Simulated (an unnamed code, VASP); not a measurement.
**ZrH2 in VASP and in the unnamed code**

```
Zr H
1.0
     4.57469    0.00000    0.00000
     0.00000    4.57469    0.00000
     0.00000    0.00000    3.04637
Zr H
2 4
Direct
  0.00000 0.00000 0.00000
  0.50000 0.50000 0.50000
  0.19496 0.80504 0.50000
  0.30504 0.30504 0.00000
  0.69496 0.69496 0.00000
  0.80504 0.19496 0.50000
```

Change from the starting cell: species swapped into the HfO2 type (P4_2/mnm, No. 136).

Alike in both runs: task single point; functional PBE; k mesh 4 × 4 × 6; occupations gaussian, width 0.1 eV; no spin polarisation.

|  | VASP | unnamed code |
| --- | --- | --- |
| version | VASP 6.6.1 | unnamed code |
| potentials or method | VASP PAW PBE potentials, release 64 (Zr_sv, H), cutoff 520 eV | scalar-relativistic, plane waves, PAW |
| valence electrons in the cell | 28 | 28 |

```tsv
	VASP	unnamed code	unnamed code less VASP
gap on the k mesh at the Fermi level (eV)	none	none	-
pressure (GPa)	3.9	4.0	+0.07
traceless stress, the component that is largest in VASP (GPa)	7.66	7.62	-0.033
rms of the force components (eV/Å)	0.012	0.013	+0.0010
```

Atom by atom the forces differ by 0.001 eV/Å (rms over components). A gap of «none» marks a metal or a gap that the smearing closes.

How long it took:

|  | VASP | unnamed code |
| --- | --- | --- |
| wall time | not given | 3.4 s |
| run on | 1 core | 1 thread |
| processor | AMD EPYC 7571 | Arm Neoverse N1 |
| launch command | `mpirun -np 1 vasp_std > vasp.out` | `dft run input.yaml --threads 1 --pin off --max-ram 2560MiB --backend cpu --events-out ev --progress --plain --runs-dir out` |

Each time is that of a single run on a host shared with other jobs, which can slow it. A time includes anything else that the run computed. The unnamed code was a development build. These times show the scale of the cost.
